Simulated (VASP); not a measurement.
# SiC3 (P-31m) in VASP: single point with PBE

Aim: the single point of SiC3 with PBE.

Everything below comes from runs of VASP 6.6.1. Logs are shortened: lines on timing, memory, paths and dates and some standing lists are left out, and cuts for length are marked.

### Step 1. The cell of the first run

The structure is trigonal, space group P-31m (No. 162). The conventional cell has a = 4.322 Å, b = 4.322 Å, c = 3.927 Å, α = 90.00°, β = 90.00°, γ = 120.00°. Si (site symmetry 32) has 6 C at 2.10 Å and 3 Si at 2.50 Å within 2.8 Å. C (site symmetry m) has 4 C at 1.71 to 1.81 Å and 2 Si at 2.10 Å within 2.3 Å.

The cell was generated, and may not be a known phase.

### Step 2. Single point, PBE

File INCAR:

```
PREC     = Accurate       # precision mode
ENCUT    = 600            # plane-wave cutoff, eV
EDIFF    = 1E-6           # SCF threshold, eV
ISMEAR   = 0              # smearing method
SIGMA    = 0.2            # smearing width, eV
LREAL    = F              # projectors in reciprocal space
LASPH    = T              # aspherical terms in the spheres
NELM     = 120            # most SCF steps
ALGO     = Normal         # electronic algorithm
ISIF     = 2              # what is computed and relaxed
LWAVE    = F              # write WAVECAR
LCHARG   = T              # write CHGCAR
GGA      = PE             # functional
LELF     = T              # ELF
LVHAR    = T            
NBANDS   = 26             # bands
GGA_COMPAT= F
```

File KPOINTS:

```
Automatic mesh
0
Gamma
  4 4 4
```

File POSCAR:

```
SiC3
1.0
    4.3220955764     -0.0000000026      0.0000000000
   -2.1610477860      3.7430445680      0.0000000000
    0.0000000000      0.0000000000      3.9272355075
Si C
2 6
Direct
    0.3333333333      0.6666666667      0.5000000000
    0.6666666667      0.3333333333      0.5000000000
    0.2283660661      0.0000000000      0.1927728419
    0.0000000000      0.2283660661      0.1927728419
    0.7716339339      0.7716339339      0.1927728419
    0.0000000000      0.7716339339      0.8072271581
    0.7716339339      0.0000000000      0.8072271581
    0.2283660661      0.2283660661      0.8072271581
```

Potentials or basis: VASP PAW PBE potentials, release 64 (Si, C).

On the command line:

```bash
> cat potpaw_PBE.64/Si/POTCAR potpaw_PBE.64/C/POTCAR > POTCAR
> mpirun -np 1 vasp_std > vasp.out
```

OUTCAR:

```text
PREC = Accurate
   ENCUT = 600
   EDIFF = 1E-6
   ISMEAR = 0
   LREAL = F
   LASPH = T
   NELM = 120
   ISIF = 2
   GGA = PE

 ion  position               nearest neighbor table
   1  0.333  0.667  0.500-   3 2.10   6 2.10   4 2.10   7 2.10   8 2.10   5 2.10   2 2.50   2 2.50
                             2 2.50
   2  0.667  0.333  0.500-   7 2.10   4 2.10   6 2.10   3 2.10   5 2.10   8 2.10   1 2.50   1 2.50
                             1 2.50
   3  0.228  0.000  0.193-   5 1.71   4 1.71   6 1.81   8 1.81   1 2.10   2 2.10
   4  0.000  0.228  0.193-   5 1.71   3 1.71   7 1.81   8 1.81   2 2.10   1 2.10
   5  0.772  0.772  0.193-   4 1.71   3 1.71   7 1.81   6 1.81   2 2.10   1 2.10
   6  0.000  0.772  0.807-   8 1.71   7 1.71   3 1.81   5 1.81   1 2.10   2 2.10
   7  0.772  0.000  0.807-   8 1.71   6 1.71   4 1.81   5 1.81   2 2.10   1 2.10
   8  0.228  0.228  0.807-   6 1.71   7 1.71   3 1.81   4 1.81   1 2.10   2 2.10

  LATTYP: Found a hexagonal cell.
 ALAT       =     4.3220955764
 C/A-ratio  =     0.9086415231

  Lattice vectors:

 A1 = (   4.3220955764,  -0.0000000026,   0.0000000000)
 A2 = (  -2.1610477860,   3.7430445680,   0.0000000000)
 A3 = (   0.0000000000,   0.0000000000,   3.9272355075)

Analysis of symmetry for initial positions (statically):
=====================================================================
 Subroutine PRICEL returns:
 Original cell was already a primitive cell.

 Routine SETGRP: Setting up the symmetry group for a
 hexagonal supercell.

 Subroutine GETGRP returns: Found 12 space group operations
 (whereof 12 operations were pure point group operations)
 out of a pool of 24 trial point group operations.

The static configuration has the point symmetry D_3d.

Analysis of symmetry for dynamics (positions and initial velocities):
=====================================================================
 Subroutine PRICEL returns:
 Original cell was already a primitive cell.

 Routine SETGRP: Setting up the symmetry group for a
 hexagonal supercell.

 Subroutine GETGRP returns: Found 12 space group operations
 (whereof 12 operations were pure point group operations)
 out of a pool of 24 trial point group operations.

The dynamic configuration has the point symmetry D_3d.

 Subroutine INISYM returns: Found 12 space group operations
 (whereof 12 operations are pure point group operations),
 and found     1 'primitive' translations

----------------------------------------------------------------------------------------

                                     Primitive cell

  volume of cell :      63.5340

  direct lattice vectors                    reciprocal lattice vectors
     4.322095576 -0.000000003  0.000000000     0.231369247  0.133581097  0.000000000
    -2.161047786  3.743044568  0.000000000     0.000000000  0.267162194  0.000000000
     0.000000000  0.000000000  3.927235507     0.000000000  0.000000000  0.254632043

  length of vectors
     4.322095576  4.322095576  3.927235507     0.267162194  0.267162194  0.254632043

  position of ions in fractional coordinates (direct lattice)
     0.333333333  0.666666667  0.500000000
     0.666666667  0.333333333  0.500000000
     0.228366066  1.000000000  0.192772842
     0.000000000  0.228366066  0.192772842
     0.771633934  0.771633934  0.192772842
     0.000000000  0.771633934  0.807227158
     0.771633934  1.000000000  0.807227158
     0.228366066  0.228366066  0.807227158

  ion indices of the primitive-cell ions
   primitive index   ion index
                 1           1
                 2           2
                 3           3
                 4           4
                 5           5
                 6           6
                 7           7
                 8           8

----------------------------------------------------------------------------------------

 KPOINTS: Automatic mesh

Automatic generation of k-mesh.
 Grid dimensions read from file:
 generate k-points for:    4    4    4

 Generating k-lattice:

  Cartesian coordinates                     Fractional coordinates (reciprocal lattice)
     0.057842312  0.033395274  0.000000000     0.250000000  0.000000000  0.000000000
     0.000000000  0.066790549  0.000000000    -0.000000000  0.250000000  0.000000000
     0.000000000  0.000000000  0.063658011     0.000000000  0.000000000  0.250000000

  Length of vectors
     0.066790549  0.066790549  0.063658011

  Shift w.r.t. Gamma in fractional coordinates (k-lattice)
     0.000000000  0.000000000  0.000000000

 Subroutine IBZKPT returns following result:
 ===========================================

 Found     13 irreducible k-points:

 Following reciprocal coordinates:
            Coordinates               Weight
  0.000000  0.000000  0.000000      1.000000
  0.250000  0.000000  0.000000      6.000000
  0.500000  0.000000  0.000000      3.000000
  0.250000  0.250000  0.000000      6.000000
  0.000000  0.000000  0.250000      2.000000
  0.250000  0.000000  0.250000     12.000000
  0.500000  0.000000  0.250000      6.000000
  0.250000  0.250000  0.250000      6.000000
 -0.250000  0.500000  0.250000      6.000000
  0.000000  0.000000  0.500000      1.000000
  0.250000  0.000000  0.500000      6.000000
  0.500000  0.000000  0.500000      3.000000
  0.250000  0.250000  0.500000      6.000000
   k-points           NKPTS =     13   k-points in BZ     NKDIM =     13   number of bands    NBANDS=     26
   number of dos      NEDOS =    301   number of ions     NIONS =      8
   total plane-waves  NPLWV =  41472
   dimension x,y,z NGX =    36 NGY =   36 NGZ =   32
   dimension x,y,z NGXF=    72 NGYF=   72 NGZF=   64
   ions per type =               2   6
   NGX,Y,Z   is equivalent  to a cutoff of  13.85, 13.85, 13.55 a.u.
   NGXF,Y,Z  is equivalent  to a cutoff of  27.69, 27.69, 27.09 a.u.
 SYSTEM =  unknown system
   PREC   = accura    normal or accurate (medium, high low for compatibility)
   ISTART =      0    job   : 0-new  1-cont  2-samecut
   ICHARG =      2    charge: 1-file 2-atom 10-const
   ISPIN  =      1    spin polarized calculation?
   LNONCOLLINEAR =      F non collinear calculations
   LSORBIT =      F    spin-orbit coupling
   LASPH  =      T    aspherical Exc in radial PAW
   ENCUT  =  600.0 eV  44.10 Ry    6.64 a.u.   8.63  8.63  7.84*2*pi/ulx,y,z
   NELM   =    120;   NELMIN=  2; NELMDL= -5     # of ELM steps
   EDIFF  = 0.1E-05   stopping-criterion for ELM
   LREAL  =      F    real-space projection
   EDIFFG = 0.1E-04   stopping-criterion for IOM
   NSW    =      0    number of steps for IOM
   IBRION =     -1    ionic relax: 0-MD 1-quasi-New 2-CG
   NFREE  =      0    steps in history (QN), initial steepest desc. (CG)
   ISIF   =      2    stress and relaxation
   ISYM   =      2    0-nonsym 1-usesym 2-fastsym
   POTIM  = 0.5000    time-step for ionic-motion
   TEBEG  =    0.0;   TEEND  =   0.0 temperature during run
   PSTRESS=    0.0 pullay stress
   NELECT =      32.0000    total number of electrons
   NUPDOWN=      -1.0000    fix difference up-down
   EMIN   =  10.00;   EMAX   =-10.00  energy-range for DOS
   EFERMI =   0.00;   METHOD = LEGACY
   ISMEAR =     0;   SIGMA  =   0.20  broadening in eV -4-tet -1-fermi 0-gaus
   EFERMI_NEDOS =   21; number of points for ismear=-14 and -15
   IALGO  =     38    algorithm
   IMIX   =      4    mixing-type and parameters
     AMIX     =   0.40;   BMIX     =  1.00
     AMIX_MAG =   1.60;   BMIX_MAG =  1.00
  volume/ion in A,a.u.               =       7.94        53.59
  Fermi-wavevector in a.u.,A,eV,Ry     =   1.302535  2.461434 23.083608  1.696597
  Thomas-Fermi vector in A             =   2.433597
   LORBIT       =      0    0 simple, 1 ext, 2 COOP (PROOUT), +10 PAW based schemes
   GGA     = PE    functional components
   LHFCALC =     F    Hartree Fock is set to
   AEXX    =    0.0000 exact exchange contribution
   IVDW    =     0    specifies the selected vdW correction
   LEPSILON=     F    determine dielectric tensor
   LRPA    =     F    only Hartree local field effects (RPA)
 non-spin polarized calculation
 Gauss-broadening in eV      SIGMA  =   0.20
  energy-cutoff  :      600.00
  volume of cell :       63.53
 maximum number of plane-waves:      2152
 NGX is ok and might be reduce to    36

 number of electron      31.9999999 magnetization

 Free energy of the ion-electron system (eV)
  ---------------------------------------------------
  ext. energy  EPLUGINS =         0.00000000
  ---------------------------------------------------
  free energy    TOTEN  =       -48.95955249 eV

  energy without entropy =      -48.95212762  energy(sigma->0) =      -48.95584005

 E-fermi :  10.8458     XC(G=0): -12.3817

 val. band max:       10.7182758026   @ k =   0.5000   0.0000   0.5000
 cond. band min:      11.3413688979   @ k =   0.2500   0.0000   0.2500
 fundamental gap:      0.6230930953
 Fermi energy:        10.8458275604

 k-point     1 :       0.0000    0.0000    0.0000
  band No.  band energies     occupation
      1     -10.8827      2.00000
      2      -3.4779      2.00000
      3      -3.1100      2.00000
      4      -2.1293      2.00000
      5      -2.1293      2.00000
      6       1.2622      2.00000
[... 18 lines left out ...]
     25      17.0342      0.00000
     26      17.3126      0.00000

 k-point     2 :       0.2500    0.0000    0.0000
  band No.  band energies     occupation
      1     -10.6462      2.00000
      2      -4.6312      2.00000
      3      -2.9012      2.00000
      4      -2.5942      2.00000
      5      -1.7294      2.00000
      6       0.6159      2.00000
[... 18 lines left out ...]
     25      17.1389      0.00000
[... 289 lines left out ...]
     25      15.9714      0.00000
     26      17.1410      0.00000

 k-point    13 :       0.2500    0.2500    0.5000
  band No.  band energies     occupation
      1      -9.7562      2.00000
      2      -5.8027      2.00000
      3      -3.1610      2.00000
      4      -2.8908      2.00000
      5      -2.3946      2.00000
      6      -1.8575      2.00000
[... 18 lines left out ...]
     25      15.1999      0.00000
     26      18.1437      0.00000

------------------------ aborting loop because EDIFF is reached ----------------------------------------

  FORCE on cell =-STRESS in cart. coord.  units (eV):
  Direction    XX          YY          ZZ          XY          YZ          ZX
  --------------------------------------------------------------------------------------
  -------------------------------------------------------------------------------------
  Total       -0.1456982     -0.1456982     -0.2130542      0.0000000      0.0000000      0.0000000
  in kB       -3.6741635     -3.6741635     -5.3727215      0.0000000      0.0000000      0.0000000
  external PRESSURE =      -4.2403495 kB  Pullay stress =       0.0000000 kB

 VOLUME and BASIS-vectors are now :
 -----------------------------------------------------------------------------
  energy-cutoff  :      600.00
  volume of cell :       63.53
      direct lattice vectors                 reciprocal lattice vectors
     4.322095576 -0.000000003  0.000000000     0.231369247  0.133581097  0.000000000
    -2.161047786  3.743044568  0.000000000     0.000000000  0.267162194  0.000000000
     0.000000000  0.000000000  3.927235507     0.000000000  0.000000000  0.254632043

 POSITION                                       TOTAL-FORCE (eV/Angst)
 -----------------------------------------------------------------------------------
      0.00000      2.49536      1.96362        -0.000000     -0.000000      0.000000
      2.16105      1.24768      1.96362        -0.000000      0.000000      0.000000
      0.98702     -0.00000      0.75706         0.035604     -0.000000      0.001147
     -0.49351      0.85478      0.75706        -0.017802      0.030834      0.001147
      1.66754      2.88826      0.75706        -0.017802     -0.030834      0.001147
     -1.66754      2.88826      3.17017         0.017802     -0.030834     -0.001147
      3.33508     -0.00000      3.17017        -0.035604      0.000000     -0.001147
      0.49351      0.85478      3.17017         0.017802      0.030834     -0.001147
 -----------------------------------------------------------------------------------
    total drift:                               -0.000000     -0.000000     -0.000000

  FREE ENERGIE OF THE ION-ELECTRON SYSTEM (eV)
  ---------------------------------------------------
  free  energy   TOTEN  =       -48.9595524901 eV

  energy  without entropy=      -48.9521276194  energy(sigma->0) =      -48.95584005
```

Run time: 21 s. Hardware: 1 thread of Intel Xeon 8481C, shared host; peak memory 0.19 GiB.

What came out:

- Free energy: -48.9596 eV
- Pressure: -0.4 GPa
- Largest force: 0.036 eV/Å
- Band gap on the k mesh: zero (bands 16 and 17 overlap by 2.13 eV)

Forces in eV/Å, atoms in the order of the input:
```
Si   0.000  0.000  0.000
Si   0.000  0.000  0.000
C    0.036  0.000  0.001
C   -0.018  0.031  0.001
C   -0.018 -0.031  0.001
C    0.018 -0.031 -0.001
C   -0.036  0.000 -0.001
C    0.018  0.031 -0.001
```

Caveat: the k points lie up to 0.42 Å⁻¹ apart, too coarse for converged energies and pressures of a metal.

The gap in the log of VASP goes by the Fermi energy; the results here count the filled bands.